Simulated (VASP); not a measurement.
# MgO (P6_3mc) in VASP: single point with r2SCAN

Aim: the single point of MgO with r2SCAN.

All numbers are computed with VASP 6.6.1; they aren't measurements. Logs are shortened: lines on timing, memory, paths and dates and some standing lists are left out, and cuts for length are marked.

## 1. The cell of the first run

The structure is hexagonal, space group P6_3mc (No. 186). Conventional cell: a = 3.221 Å, b = 3.221 Å, c = 4.932 Å, α = 90.00°, β = 90.00°, γ = 120.00°. Within 2.6 Å of Mg (site symmetry 3m) lie 4 O at 1.93 to 1.95 Å. O (site symmetry 3m) has 4 Mg at 1.93 to 1.95 Å within 2.6 Å.

## 2. Single point, r2SCAN (11.08 Å³/atom)

POSCAR reads:

```
MgO
1.0
    3.2210918786      0.0000000001      0.0000000000
   -1.6105459393      2.7895473948      0.0000000000
    0.0000000000      0.0000000000      4.9315954025
Mg O
2 2
Direct
    0.3333333333      0.6666666667     -0.0098385153
    0.6666666667      0.3333333333      0.4901614847
    0.3333333333      0.6666666667      0.3848385153
    0.6666666667      0.3333333333      0.8848385153
```

INCAR.step1 reads:

```
SYSTEM = MgO
PREC     = Accurate       ! precision mode
ENCUT    = 920            ! plane-wave cutoff, eV
ISMEAR   = 0              ! smearing method
SIGMA    = 0.01           ! smearing width, eV
LREAL    = .FALSE.        ! projectors in reciprocal space
LASPH    = .TRUE.         ! aspherical terms in the spheres
NELM     = 120            ! most SCF steps
NBANDS   = 24             ! bands
GGA      = PE             ! functional
ALGO     = Normal         ! electronic algorithm
EDIFF    = 1E-5           ! SCF threshold, eV
LWAVE    = .TRUE.         ! write WAVECAR
LCHARG   = .FALSE.        ! write CHGCAR
GGA_COMPAT= .FALSE.
```

INCAR.step2 reads:

```
SYSTEM = MgO
PREC     = Accurate       ! precision mode
ENCUT    = 920            ! plane-wave cutoff, eV
EDIFF    = 1E-6           ! SCF threshold, eV
ISMEAR   = 0              ! smearing method
SIGMA    = 0.01           ! smearing width, eV
LREAL    = .FALSE.        ! projectors in reciprocal space
LASPH    = .TRUE.         ! aspherical terms in the spheres
NELM     = 120            ! most SCF steps
ALGO     = Normal         ! electronic algorithm
ISIF     = 2              ! what is computed and relaxed
LWAVE    = .FALSE.        ! write WAVECAR
LCHARG   = .FALSE.        ! write CHGCAR
METAGGA  = R2SCAN         ! meta-GGA
LMIXTAU  = .TRUE.       
NBANDS   = 24             ! bands
ISTART   = 1            
GGA_COMPAT= .FALSE.
```

KPOINTS reads:

```
Automatic mesh
0
G
  9 9 4
  0 0 0
```

Potentials or basis: VASP PAW PBE potentials, release 64 (Mg_sv, O).

Started as:

```
$ cat potpaw_PBE.64/Mg_sv/POTCAR potpaw_PBE.64/O/POTCAR > POTCAR
$ cp INCAR.step1 INCAR
$ mpirun -np 1 vasp_std > vasp.out
$ cp INCAR.step2 INCAR
$ mpirun -np 1 vasp_std > vasp.out
```

OUTCAR:

```text
SYSTEM = MgO
   PREC = Accurate
   ENCUT = 920
   EDIFF = 1E-6
   ISMEAR = 0
   LREAL = .FALSE.
   LASPH = .TRUE.
   NELM = 120
   ISIF = 2
   METAGGA = R2SCAN
   ISTART = 1

 ion  position               nearest neighbor table
   1  0.333  0.667  0.990-   4 1.93   4 1.93   4 1.93   3 1.95
   2  0.667  0.333  0.490-   3 1.93   3 1.93   3 1.93   4 1.95
   3  0.333  0.667  0.385-   2 1.93   2 1.93   2 1.93   1 1.95
   4  0.667  0.333  0.885-   1 1.93   1 1.93   1 1.93   2 1.95

  LATTYP: Found a hexagonal cell.
 ALAT       =     3.2210918786
 C/A-ratio  =     1.5310322053

  Lattice vectors:

 A1 = (   3.2210918786,   0.0000000001,   0.0000000000)
 A2 = (  -1.6105459393,   2.7895473948,   0.0000000000)
 A3 = (   0.0000000000,   0.0000000000,   4.9315954025)

Analysis of symmetry for initial positions (statically):
=====================================================================
 Subroutine PRICEL returns:
 Original cell was already a primitive cell.

 Routine SETGRP: Setting up the symmetry group for a
 hexagonal supercell.

 Subroutine GETGRP returns: Found 12 space group operations
 (whereof  6 operations were pure point group operations)
 out of a pool of 24 trial point group operations.

The static configuration has the point symmetry C_3v.
 The point group associated with its full space group is C_6v.

Analysis of symmetry for dynamics (positions and initial velocities):
=====================================================================
 Subroutine PRICEL returns:
 Original cell was already a primitive cell.

 Routine SETGRP: Setting up the symmetry group for a
 hexagonal supercell.

 Subroutine GETGRP returns: Found 12 space group operations
 (whereof  6 operations were pure point group operations)
 out of a pool of 24 trial point group operations.

The dynamic configuration has the point symmetry C_3v.
 The point group associated with its full space group is C_6v.

 Subroutine INISYM returns: Found 12 space group operations
 (whereof  6 operations are pure point group operations),
 and found     1 'primitive' translations

----------------------------------------------------------------------------------------

                                     Primitive cell

  volume of cell :      44.3123

  direct lattice vectors                    reciprocal lattice vectors
     3.221091879  0.000000000  0.000000000     0.310453734  0.179240547  0.000000000
    -1.610545939  2.789547395  0.000000000    -0.000000000  0.358481093  0.000000000
     0.000000000  0.000000000  4.931595403     0.000000000  0.000000000  0.202774137

  length of vectors
     3.221091879  3.221091879  4.931595403     0.358481093  0.358481093  0.202774137

  position of ions in fractional coordinates (direct lattice)
     0.333333333  0.666666667  0.990161485
     0.666666667  0.333333333  0.490161485
     0.333333333  0.666666667  0.384838515
     0.666666667  0.333333333  0.884838515

  ion indices of the primitive-cell ions
   primitive index   ion index
                 1           1
                 2           2
                 3           3
                 4           4

----------------------------------------------------------------------------------------

 KPOINTS: Automatic mesh

Automatic generation of k-mesh.
 Grid dimensions read from file:
 generate k-points for:    9    9    4

 Generating k-lattice:

  Cartesian coordinates                     Fractional coordinates (reciprocal lattice)
     0.034494859  0.019915616  0.000000000     0.111111111  0.000000000  0.000000000
    -0.000000000  0.039831233  0.000000000     0.000000000  0.111111111  0.000000000
     0.000000000  0.000000000  0.050693534     0.000000000  0.000000000  0.250000000

  Length of vectors
     0.039831233  0.039831233  0.050693534

  Shift w.r.t. Gamma in fractional coordinates (k-lattice)
     0.000000000  0.000000000  0.000000000

 Subroutine IBZKPT returns following result:
 ===========================================

 Found     36 irreducible k-points:

 Following reciprocal coordinates:
            Coordinates               Weight
  0.000000  0.000000  0.000000      1.000000
  0.111111  0.000000  0.000000      6.000000
  0.222222  0.000000  0.000000      6.000000
  0.333333  0.000000  0.000000      6.000000
  0.444444  0.000000  0.000000      6.000000
  0.111111  0.111111  0.000000      6.000000
[... 16 lines left out ...]
  0.333333  0.222222  0.250000     24.000000
  0.333333  0.333333  0.250000      4.000000
 [... further k-points ...]
   k-points           NKPTS =     36   k-points in BZ     NKDIM =     36   number of bands    NBANDS=     24
   number of dos      NEDOS =    301   number of ions     NIONS =      4
   total plane-waves  NPLWV =  51200
   dimension x,y,z NGX =    32 NGY =   32 NGZ =   50
   dimension x,y,z NGXF=    64 NGYF=   64 NGZF=  100
   ions per type =               2   2
   NGX,Y,Z   is equivalent  to a cutoff of  16.52, 16.52, 16.86 a.u.
   NGXF,Y,Z  is equivalent  to a cutoff of  33.03, 33.03, 33.71 a.u.
 SYSTEM =  MgO
   PREC   = accura    normal or accurate (medium, high low for compatibility)
   ISTART =      1    job   : 0-new  1-cont  2-samecut
   ICHARG =      0    charge: 1-file 2-atom 10-const
   ISPIN  =      1    spin polarized calculation?
   LNONCOLLINEAR =      F non collinear calculations
   LSORBIT =      F    spin-orbit coupling
   LASPH  =      T    aspherical Exc in radial PAW
   ENCUT  =  920.0 eV  67.62 Ry    8.22 a.u.   7.97  7.97 12.20*2*pi/ulx,y,z
   NELM   =    120;   NELMIN=  2; NELMDL=  0     # of ELM steps
   EDIFF  = 0.1E-05   stopping-criterion for ELM
   LREAL  =      F    real-space projection
   EDIFFG = 0.1E-04   stopping-criterion for IOM
   NSW    =      0    number of steps for IOM
   IBRION =     -1    ionic relax: 0-MD 1-quasi-New 2-CG
   NFREE  =      0    steps in history (QN), initial steepest desc. (CG)
   ISIF   =      2    stress and relaxation
   ISYM   =      2    0-nonsym 1-usesym 2-fastsym
   POTIM  = 0.5000    time-step for ionic-motion
   TEBEG  =    0.0;   TEEND  =   0.0 temperature during run
   PSTRESS=    0.0 pullay stress
   NELECT =      32.0000    total number of electrons
   NUPDOWN=      -1.0000    fix difference up-down
   EMIN   =  10.00;   EMAX   =-10.00  energy-range for DOS
   EFERMI =   0.00;   METHOD = LEGACY
   ISMEAR =     0;   SIGMA  =   0.01  broadening in eV -4-tet -1-fermi 0-gaus
   EFERMI_NEDOS =   21; number of points for ismear=-14 and -15
   IALGO  =     38    algorithm
   IMIX   =      4    mixing-type and parameters
     AMIX     =   0.40;   BMIX     =  1.00
     AMIX_MAG =   1.60;   BMIX_MAG =  1.00
  volume/ion in A,a.u.               =      11.08        74.76
  Fermi-wavevector in a.u.,A,eV,Ry     =   1.468757  2.775549 29.351144  2.157248
  Thomas-Fermi vector in A             =   2.584217
   LORBIT       =      0    0 simple, 1 ext, 2 COOP (PROOUT), +10 PAW based schemes
   METAGGA = R2SCAN    functional components
   LHFCALC =     F    Hartree Fock is set to
   AEXX    =    0.0000 exact exchange contribution
   IVDW    =     0    specifies the selected vdW correction
   LEPSILON=     F    determine dielectric tensor
   LRPA    =     F    only Hartree local field effects (RPA)
 non-spin polarized calculation
 Gauss-broadening in eV      SIGMA  =   0.01
  energy-cutoff  :      920.00
  volume of cell :       44.31
 maximum number of plane-waves:      2834
 NGX is ok and might be reduce to    32

 number of electron      31.9999998 magnetization

 Free energy of the ion-electron system (eV)
  ---------------------------------------------------
  ext. energy  EPLUGINS =         0.00000000
  ---------------------------------------------------
  free energy    TOTEN  =       -31.75198739 eV

  energy without entropy =      -31.75198739  energy(sigma->0) =      -31.75198739

 E-fermi :   1.0564     XC(G=0): -10.8658

 val. band max:        0.7784455151   @ k =   0.0000   0.0000   0.0000
 cond. band min:       5.3724163887   @ k =   0.0000   0.0000   0.0000
 fundamental gap:      4.5939708736
 Fermi energy:         1.0564155113

 k-point     1 :       0.0000    0.0000    0.0000
  band No.  band energies     occupation
      1     -73.3325      2.00000
      2     -73.3268      2.00000
      3     -38.5106      2.00000
      4     -38.4472      2.00000
      5     -38.4436      2.00000
      6     -38.4436      2.00000
[... 16 lines left out ...]
     23      19.2898      0.00000
     24      19.2898      0.00000

 k-point     2 :       0.1111    0.0000    0.0000
  band No.  band energies     occupation
      1     -73.3321      2.00000
      2     -73.3268      2.00000
      3     -38.5086      2.00000
      4     -38.4484      2.00000
      5     -38.4478      2.00000
      6     -38.4449      2.00000
[... 16 lines left out ...]
     23      18.9003      0.00000
     24      19.0079      0.00000

 k-point     3 :       0.2222    0.0000    0.0000
  band No.  band energies     occupation
      1     -73.3310      2.00000
      2     -73.3265      2.00000
      3     -38.5031      2.00000
      4     -38.4585      2.00000
      5     -38.4529      2.00000
      6     -38.4487      2.00000
[... 16 lines left out ...]
     23      17.8819      0.00000
     24      18.0980      0.00000
[... 514 lines left out ...]
 k-point    23 :       0.3333    0.2222    0.2500
  band No.  band energies     occupation
      1     -73.3278      2.00000
      2     -73.3268      2.00000
      3     -38.4929      2.00000
      4     -38.4858      2.00000
      5     -38.4639      2.00000
      6     -38.4586      2.00000
[... 16 lines left out ...]
     23      16.2778      0.00000
     24      19.5901      0.00000

 k-point    24 :       0.3333    0.3333    0.2500
  band No.  band energies     occupation
      1     -73.3272      2.00000
      2     -73.3272      2.00000
      3     -38.4890      2.00000
      4     -38.4890      2.00000
      5     -38.4654      2.00000
      6     -38.4564      2.00000
[... 16 lines left out ...]
     23      16.0942      0.00000
     24      20.7612      0.00000

 [... further k-points ...]

------------------------ aborting loop because EDIFF is reached ----------------------------------------

  FORCE on cell =-STRESS in cart. coord.  units (eV):
  Direction    XX          YY          ZZ          XY          YZ          ZX
  --------------------------------------------------------------------------------------
  -------------------------------------------------------------------------------------
  Total        2.7393074      2.7393074      2.3735486      0.0000000      0.0000000      0.0000000
  in kB       99.0437443     99.0437443     85.8191897      0.0000000      0.0000000      0.0000000
  external PRESSURE =      94.6355594 kB  Pullay stress =       0.0000000 kB

 VOLUME and BASIS-vectors are now :
 -----------------------------------------------------------------------------
  energy-cutoff  :      920.00
  volume of cell :       44.31
      direct lattice vectors                 reciprocal lattice vectors
     3.221091879  0.000000000  0.000000000     0.310453734  0.179240547  0.000000000
    -1.610545939  2.789547395  0.000000000    -0.000000000  0.358481093  0.000000000
     0.000000000  0.000000000  4.931595403     0.000000000  0.000000000  0.202774137

 POSITION                                       TOTAL-FORCE (eV/Angst)
 -----------------------------------------------------------------------------------
     -0.00000      1.85970      4.88308        -0.000000      0.000000     -0.073838
      1.61055      0.92985      2.41728         0.000000     -0.000000     -0.073838
     -0.00000      1.85970      1.89787        -0.000000      0.000000      0.073838
      1.61055      0.92985      4.36367        -0.000000      0.000000      0.073838
 -----------------------------------------------------------------------------------
    total drift:                               -0.000001      0.000000     -0.049663

  FREE ENERGIE OF THE ION-ELECTRON SYSTEM (eV)
  ---------------------------------------------------
  free  energy   TOTEN  =       -31.7519873872 eV

  energy  without entropy=      -31.7519873872  energy(sigma->0) =      -31.75198739
```

It took 2.1 min on 1 thread of Intel Xeon 6975P-C (Granite Rapids), shared host; peak memory 0.26 GiB.

What came out:

| Property | Result |
| --- | --- |
| Free energy | -31.7520 eV |
| Pressure | 9.5 GPa |
| Largest force | 0.074 eV/Å |
| Band gap on the k mesh | 4.59 eV |

Forces on the atoms (eV/Å):
```
Mg   0.000  0.000 -0.074
Mg   0.000  0.000 -0.074
O    0.000  0.000  0.074
O    0.000  0.000  0.074
```

Stress tensor (GPa, compression positive):
```
9.90 0.00 0.00
0.00 9.90 0.00
0.00 0.00 8.58
```

Levels at points of the mesh, in eV from the valence-band top:
| k point | band 13 | band 14 | band 15 | band 16 | band 17 | band 18 | band 19 | band 20 |
| --- | --- | --- | --- | --- | --- | --- | --- | --- |
| (0.00, 0.00, 0.00) | -0.71 | -0.40 | -0.40 | 0.00 | 4.59 | 9.95 | 11.71 | 15.75 |
| (0.00, 0.00, 0.50) | -0.56 | -0.56 | -0.56 | -0.56 | 7.16 | 7.16 | 14.79 | 14.79 |

Caveat: the cell stands under pressure; the structure was generated, so it needn't be the stable form of MgO; the PAW data sets were made with another functional, which shifts forces and pressure a little.
